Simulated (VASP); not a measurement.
A run of VASP 6.6.1 is set up as follows.

INCAR

```
SYSTEM = Ti3GePt
PREC = Accurate
ENCUT = 600
EDIFF = 1E-7
ISMEAR = 0
SIGMA = 0.1
LREAL = .FALSE.
LASPH = .TRUE.
NELM = 60
ALGO = Normal
ISIF = 3
LWAVE = .FALSE.
LCHARG = .FALSE.
GGA = PE
IBRION = 2
NSW = 90
EDIFFG = -0.04
```

Contents of KPOINTS:

```
regular mesh
0
G
  4 4 4
  0 0 0
```

Contents of POSCAR:

```
Ti3GePt
1.0
    4.2190345900      0.0000000000      0.0000000000
    0.0000000000      4.2190345900      0.0000000000
    0.0000000000      0.0000000000      4.2190345900
Ti Ge Pt
3 1 1
Direct
    0.5000000000      0.0000000000      0.5000000000
    0.0000000000      0.5000000000      0.5000000000
    0.5000000000      0.5000000000      0.0000000000
    0.0000000000      0.0000000000      0.0000000000
    0.5000000000      0.5000000000      0.5000000000
```

Potentials or basis: VASP PAW PBE potentials, release 64 (Ti_sv, Ge_d, Pt).

Command:

```console
$ cat potpaw_PBE.64/Ti_sv/POTCAR potpaw_PBE.64/Ge_d/POTCAR potpaw_PBE.64/Pt/POTCAR > POTCAR
$ mpirun -np 1 vasp_std > vasp.out
```

Problem. What does it give for the relaxed cell?

Solution. a = 4.776 Å, b = 4.776 Å, c = 4.776 Å, α = 90.00°, β = 90.00°, γ = 90.00°.

Problem. What does it give for the band gap on the k mesh?

Solution. Zero (bands 30 and 31 overlap by 0.67 eV).

Problem. Estimate the space group after relaxing (to 0.1 Å).

Solution. Pm-3m (No. 221).

The path:
```
step  energy change (eV)  largest force (eV/Å)  pressure (GPa)  volume (Å³)
   1              0.0000                0.0000           76.33        75.10
   2             -0.0578                0.0000          -15.87       182.81
   3             -5.8879                0.0000           -3.40       113.25
   4             -5.9282                0.0000           -1.30       110.53
   5             -5.9345                0.0000            0.03       108.97
```

Caveat: the k points lie up to 0.33 Å⁻¹ apart in the final cell, too coarse for converged energies and pressures of a metal; the volume moved by over 15 % at a fixed basis, so the end points are rough; spin-orbit coupling is left out, which moves the levels of the heavy elements.

Timing: the PBE cell relaxation behind this (5 atoms in its input) took 4 min on one MPI rank of Intel Xeon Platinum 8375C (Ice Lake). The host was shared with other jobs.
